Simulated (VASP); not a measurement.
# NiO (Pmma) in VASP: single point with PBE

Aim: the single point of NiO with PBE.

Everything below comes from runs of VASP 6.6.1. Logs are shortened: lines on timing, memory, paths and dates and some standing lists are left out, and cuts for length are marked.

## 1. The cell of the first run

The structure is orthorhombic, space group Pmma (No. 51). The conventional cell has a = 4.937 Å, b = 2.642 Å, c = 3.693 Å, α = 90.00°, β = 90.00°, γ = 90.00°. Ni (site symmetry 2/m) has 4 O at 1.91 Å and 2 Ni at 2.47 Å within 2.5 Å. O (site symmetry mm2) has 4 Ni at 1.91 Å within 2.5 Å.

## 2. Single point, PBE

POSCAR reads:

```
NiO
1.0
    4.9367993841      0.0000000000      0.0000000000
    0.0000000000      2.6415287464      0.0000000000
    0.0000000000      0.0000000000      3.6929249362
Ni O
2 2
Direct
    0.0000000000      0.0000000000      0.0000000000
    0.5000000000      0.0000000000      0.0000000000
    0.7500000000      0.5000000000      0.1682796906
    0.2500000000      0.5000000000      0.8317203094
```

INCAR.step1 reads:

```
SYSTEM = NiO
  PREC = Accurate
  ENCUT = 520
  EDIFF = 1E-7
  ISMEAR = 0
  SIGMA = 0.1
  LREAL = .False.
  LASPH = .True.
  NELM = 60
  ALGO = Normal
  ISIF = 2
  LWAVE = .False.
  LCHARG = .True.
  LMAXMIX = 4
  GGA = PE
  NBANDS = 24
```

KPOINTS.step1 reads:

```
regular mesh
0
Gamma
  10 18 14
  0 0 0
```

INCAR.step2 reads:

```
SYSTEM = NiO
  PREC = Accurate
  ENCUT = 520
  EDIFF = 1E-7
  ISMEAR = -5
  SIGMA = 0.1
  LREAL = .False.
  LASPH = .True.
  NELM = 60
  ALGO = Normal
  ISIF = 2
  LWAVE = .False.
  LCHARG = .False.
  LMAXMIX = 4
  GGA = PE
  LORBIT = 10
  NEDOS = 1001
  ICHARG = 11
```

KPOINTS.step2 reads:

```
regular mesh
0
Gamma
  15 27 21
  0 0 0
```

Potentials or basis: VASP PAW PBE potentials, release 64 (Ni, O).

Launch:

```
$ cat potpaw_PBE.64/Ni/POTCAR potpaw_PBE.64/O/POTCAR > POTCAR
$ cp INCAR.step1 INCAR
$ cp KPOINTS.step1 KPOINTS
$ mpirun -np 1 vasp_std > vasp.out
$ cp INCAR.step2 INCAR
$ cp KPOINTS.step2 KPOINTS
$ mpirun -np 1 vasp_std > vasp.out
```

OUTCAR:

```text
SYSTEM = NiO
   PREC = Accurate
   ENCUT = 520
   EDIFF = 1E-7
   ISMEAR = -5
   LREAL = .False.
   LASPH = .True.
   NELM = 60
   ISIF = 2
   GGA = PE
   LORBIT = 10
   ICHARG = 11

 ion  position               nearest neighbor table
   1  0.000  0.000  0.000-   3 1.91   4 1.91   3 1.91   4 1.91   2 2.47   2 2.47
   2  0.500  0.000  0.000-   3 1.91   4 1.91   3 1.91   4 1.91   1 2.47   1 2.47
   3  0.750  0.500  0.168-   1 1.91   2 1.91   1 1.91   2 1.91
   4  0.250  0.500  0.832-   1 1.91   2 1.91   1 1.91   2 1.91

  LATTYP: Found a simple orthorhombic cell.
 ALAT       =     2.6415287464
 B/A-ratio  =     1.3980256475
 C/A-ratio  =     1.8689175315

  Lattice vectors:

 A1 = (   0.0000000000,   2.6415287464,   0.0000000000)
 A2 = (   0.0000000000,   0.0000000000,   3.6929249362)
 A3 = (   4.9367993841,   0.0000000000,   0.0000000000)

Analysis of symmetry for initial positions (statically):
=====================================================================
 Subroutine PRICEL returns:
 Original cell was already a primitive cell.

 Routine SETGRP: Setting up the symmetry group for a
 simple orthorhombic supercell.

 Subroutine GETGRP returns: Found  8 space group operations
 (whereof  4 operations were pure point group operations)
 out of a pool of  8 trial point group operations.

The static configuration has the point symmetry C_2h.
 The point group associated with its full space group is D_2h.

Analysis of symmetry for dynamics (positions and initial velocities):
=====================================================================
 Subroutine PRICEL returns:
 Original cell was already a primitive cell.

 Routine SETGRP: Setting up the symmetry group for a
 simple orthorhombic supercell.

 Subroutine GETGRP returns: Found  8 space group operations
 (whereof  4 operations were pure point group operations)
 out of a pool of  8 trial point group operations.

The dynamic configuration has the point symmetry C_2h.
 The point group associated with its full space group is D_2h.

 Subroutine INISYM returns: Found  8 space group operations
 (whereof  4 operations are pure point group operations),
 and found     1 'primitive' translations

----------------------------------------------------------------------------------------

                                     Primitive cell

  volume of cell :      48.1583

  direct lattice vectors                    reciprocal lattice vectors
[... 103 lines left out ...]
   PSTRESS=    0.0 pullay stress
   NELECT =      32.0000    total number of electrons
   NUPDOWN=      -1.0000    fix difference up-down
   EMIN   =  10.00;   EMAX   =-10.00  energy-range for DOS
   EFERMI =   0.00;   METHOD = LEGACY
   ISMEAR =    -5;   SIGMA  =   0.10  broadening in eV -4-tet -1-fermi 0-gaus
   EFERMI_NEDOS =   21; number of points for ismear=-14 and -15
   IALGO  =     38    algorithm
   IMIX   =      4    mixing-type and parameters
     AMIX     =   0.40;   BMIX     =  1.00
     AMIX_MAG =   1.60;   BMIX_MAG =  1.00
  volume/ion in A,a.u.               =      12.04        81.25
  Fermi-wavevector in a.u.,A,eV,Ry     =   1.428568  2.699603 27.766876  2.040808
  Thomas-Fermi vector in A             =   2.548616
   LORBIT       =     10    0 simple, 1 ext, 2 COOP (PROOUT), +10 PAW based schemes
   GGA     = PE    functional components
   LHFCALC =     F    Hartree Fock is set to
   AEXX    =    0.0000 exact exchange contribution
   IVDW    =     0    specifies the selected vdW correction
   LEPSILON=     F    determine dielectric tensor
   LRPA    =     F    only Hartree local field effects (RPA)
 non-spin polarized calculation
 Fermi weights with tetrahedron method with Bloechl corrections
  energy-cutoff  :      520.00
  volume of cell :       48.16
 maximum number of plane-waves:      1319
 NGX is ok and might be reduce to    40

 number of electron      31.9999951 magnetization

 Free energy of the ion-electron system (eV)
  ---------------------------------------------------
  ext. energy  EPLUGINS =         0.00000000
  ---------------------------------------------------
  free energy    TOTEN  =       -22.96027790 eV

  energy without entropy =      -22.96027790  energy(sigma->0) =      -22.96027790

 E-fermi :   4.3099     XC(G=0): -10.6136

 val. band max:        4.3356950171   @ k =   0.0667   0.2222   0.4286
 cond. band min:       4.2944348788   @ k =   0.1333   0.1852   0.2381
 fundamental gap:     -0.0412601383
 Fermi energy:         4.3098635185

 k-point     1 :       0.0000    0.0000    0.0000
  band No.  band energies     occupation
      1     -15.8566      2.00000
      2     -14.7220      2.00000
      3      -3.4094      2.00000
      4      -1.6519      2.00000
      5      -0.9791      2.00000
      6       0.5869      2.00000
[... 541 lines left out ...]
     19       8.8369      0.00000
     20       9.1104      0.00000

 [... further k-points ...]

------------------------ aborting loop because EDIFF is reached ----------------------------------------

  FORCE on cell =-STRESS in cart. coord.  units (eV):
  Direction    XX          YY          ZZ          XY          YZ          ZX
  --------------------------------------------------------------------------------------
  -------------------------------------------------------------------------------------
  Total        0.3240295      0.3042875      0.0932782      0.0000000      0.0000000      0.0000000
  in kB       10.7801262     10.1233311      3.1032700      0.0000000      0.0000000      0.0000000
  external PRESSURE =       8.0022424 kB  Pullay stress =       0.0000000 kB

 VOLUME and BASIS-vectors are now :
 -----------------------------------------------------------------------------
  energy-cutoff  :      520.00
  volume of cell :       48.16
      direct lattice vectors                 reciprocal lattice vectors
     4.936799384  0.000000000  0.000000000     0.202560388  0.000000000  0.000000000
     0.000000000  2.641528746  0.000000000     0.000000000  0.378568661  0.000000000
     0.000000000  0.000000000  3.692924936     0.000000000  0.000000000  0.270788066

 POSITION                                       TOTAL-FORCE (eV/Angst)
 -----------------------------------------------------------------------------------
      0.00000      0.00000      0.00000         0.000000      0.000000      0.000000
      2.46840      0.00000      0.00000         0.000000      0.000000      0.000000
      3.70260      1.32076      0.62144         0.000000      0.000000      0.041728
      1.23420      1.32076      3.07148         0.000000      0.000000     -0.041728
 -----------------------------------------------------------------------------------
    total drift:                                0.000000      0.000000     -0.000000

  FREE ENERGIE OF THE ION-ELECTRON SYSTEM (eV)
  ---------------------------------------------------
  free  energy   TOTEN  =       -22.9602779036 eV

  energy  without entropy=      -22.9602779036  energy(sigma->0) =      -22.96027790

 total charge

# of ion       s       p       d       tot
------------------------------------------
    1        0.418   0.506   8.382   9.306
    2        0.418   0.506   8.382   9.306
    3        1.566   3.396   0.000   4.963
    4        1.566   3.396   0.000   4.963
--------------------------------------------------
tot          3.969   7.805  16.763  28.538
```

OUTCAR.step1:

```text
SYSTEM = NiO
   PREC = Accurate
   ENCUT = 520
   EDIFF = 1E-7
   ISMEAR = 0
   LREAL = .False.
   LASPH = .True.
   NELM = 60
[... 880 lines left out ...]
      2.46840      0.00000      0.00000        -0.000000      0.000000      0.000000
      3.70260      1.32076      0.62144         0.000000     -0.000000      0.030973
      1.23420      1.32076      3.07148        -0.000000      0.000000     -0.030973
 -----------------------------------------------------------------------------------
    total drift:                                0.000000      0.000000     -0.000000

  FREE ENERGIE OF THE ION-ELECTRON SYSTEM (eV)
  ---------------------------------------------------
  free  energy   TOTEN  =       -22.9697272493 eV

  energy  without entropy=      -22.9541938275  energy(sigma->0) =      -22.96196054
```

OSZICAR.step1:

```text
N       E                     dE             d eps       ncg     rms          rms(c)
DAV:   1     0.261128084052E+03    0.26113E+03   -0.15108E+04 23264   0.163E+03
DAV:   2    -0.646058434082E+00   -0.26177E+03   -0.23417E+03 24424   0.352E+02
DAV:   3    -0.281222784463E+02   -0.27476E+02   -0.26562E+02 27776   0.132E+02
DAV:   4    -0.286689279305E+02   -0.54665E+00   -0.54601E+00 26088   0.198E+01
DAV:   5    -0.286824586802E+02   -0.13531E-01   -0.13530E-01 30688   0.292E+00    0.235E+01
DAV:   6    -0.280183196424E+02    0.66414E+00   -0.35002E+01 32232   0.109E+02    0.265E+01
DAV:   7    -0.229630757665E+02    0.50552E+01   -0.11602E+01 27256   0.962E+01    0.796E+00
DAV:   8    -0.229719371702E+02   -0.88614E-02   -0.20520E+00 30648   0.158E+01    0.248E+00
DAV:   9    -0.229725725863E+02   -0.63542E-03   -0.13935E-01 26008   0.350E+00    0.672E-01
DAV:  10    -0.229697117346E+02    0.28609E-02   -0.46209E-03 33776   0.148E+00    0.219E-01
DAV:  11    -0.229697262914E+02   -0.14557E-04   -0.20691E-03 27912   0.463E-01    0.650E-02
DAV:  12    -0.229697211121E+02    0.51794E-05   -0.15864E-04 31144   0.136E-01    0.330E-02
DAV:  13    -0.229697281520E+02   -0.70400E-05   -0.52129E-05 31064   0.101E-01    0.134E-02
DAV:  14    -0.229697269550E+02    0.11970E-05   -0.57129E-06 31784   0.384E-02    0.432E-03
DAV:  15    -0.229697271774E+02   -0.22239E-06   -0.13848E-06 25728   0.966E-03    0.124E-03
DAV:  16    -0.229697272493E+02   -0.71857E-07   -0.98629E-08 20000   0.300E-03
   1 F= -.22969727E+02 E0= -.22961961E+02  d E =-.155334E-01
```

Run time: 33 min. Hardware: 1 thread of AMD EPYC, shared host; peak memory 1.1 GiB.

What came out:

```
Valence electrons inside the program's atomic spheres : Ni 9.31; O 4.96
```

Caveat: the run has no spin polarisation; semilocal functionals often make such compounds metallic where correlation or magnetic order opens a gap, which also shifts bond lengths. Spin polarisation is off, so any magnetic state and its effect on volume and gap are missing.
